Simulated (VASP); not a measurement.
Cu:

```
Cu
1.0
     0.00000    1.79096    1.79096
     1.79096    0.00000    1.79096
     1.79096    1.79096    0.00000
Cu
1
Direct
  0.00000 0.00000 0.00000
```

Base run:

- Program: VASP 6.6.1
- Functional: PBE
- Potentials or basis: VASP PAW PBE potentials, release 64 (Cu)
- Cutoff: 600 eV
- k mesh: 16 × 16 × 16
- Occupations: gaussian, width 0.1 eV
- Spin: no spin polarisation

Its results: band gap on the k mesh zero (an odd number of electrons rules out a gap without spin polarisation); pressure 6.9 GPa.

**Question.** The run is repeated on the same cell with these changes: k mesh from 16 × 16 × 16 to 8 × 8 × 8. What comes out?

**Answer.** Band gap on the k mesh zero (an odd number of electrons rules out a gap without spin polarisation); pressure 7.7 GPa.

Caveats: some runs use coarse meshes; the cell stands under pressure (at least some runs).

Of two timed runs behind this (PBE single point), the shorter took 8 s of wall time and the longer 15 s, on one MPI rank of Intel Xeon 8481C. Launch command: `mpirun -np 1 vasp_std > vasp.out`. The hosts were shared with other jobs.
